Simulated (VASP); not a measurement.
Set up this calculation in VASP 6.6.1, as the native input.

| Quantity | Value |
| --- | --- |
| Task | relaxation of cell and atoms |
| Functional | revPBE |
| Potentials or basis | VASP PAW PBE potentials, release 64 (C) |
| Cutoff | 600 eV |
| k mesh | 16 × 16 × 16 |
| Occupations | fermi-dirac, width 0.03 eV |
| Spin | no spin polarisation |
| Dipole correction | no |
| Further INCAR settings | ALGO = Normal; EDIFF = 1e-07; IBRION = 2; EDIFFG = -0.005; NSW = 100; ISIF = 3 |

The structure of C lies in POSCAR:

```
C
1.0
   -1.4062500000      1.4062500000      1.4062500000
    1.4062500000     -1.4062500000      1.4062500000
    1.4062500000      1.4062500000     -1.4062500000
C
1
Direct
    0.0000000000      0.0000000000      0.0000000000
```

These files were run (other wordings do the same):

INCAR

```
SYSTEM = C
PREC = Accurate ; ENCUT = 600
EDIFF = 1E-7 ; ISMEAR = -1
SIGMA = 0.03 ; LREAL = .FALSE.
LASPH = .TRUE. ; NELM = 120
ALGO = Normal ; ISIF = 3
LWAVE = .FALSE. ; LCHARG = .FALSE.
GGA = RE ; IBRION = 2
NSW = 100 ; EDIFFG = -0.005
GGA_COMPAT = .FALSE. ; NELMIN = 4
```

KPOINTS

```
Automatic mesh
0
G
  16 16 16
  0 0 0
```

Potentials or basis: VASP PAW PBE potentials, release 64 (C).

Command:

```bash
$ cat potpaw_PBE.64/C/POTCAR > POTCAR
$ mpirun -np 1 vasp_std > vasp.out
```

It gave:

The relaxed volume is 6.74 Å³/atom and the relaxed cell is a = 2.061 Å, b = 2.061 Å, c = 2.061 Å, α = 109.47°, β = 109.47°, γ = 109.47°. The space group after relaxing (to 0.1 Å) is Im-3m (No. 229) and the energy gained by relaxing is 602.9 meV/atom. The ionic steps are 19. The pressure after relaxing is 0.0 GPa. The band gap on the k mesh is zero (bands 2 and 3 overlap by 13.89 eV).

Caveat: the volume moved by over 15 % at a fixed basis, so the end points are rough; the PAW data sets were made with another functional, which shifts forces and pressure a little.

It took 51 s on 1 thread of Intel Xeon 8481C, with other jobs on the host, peak memory 0.12 GiB.
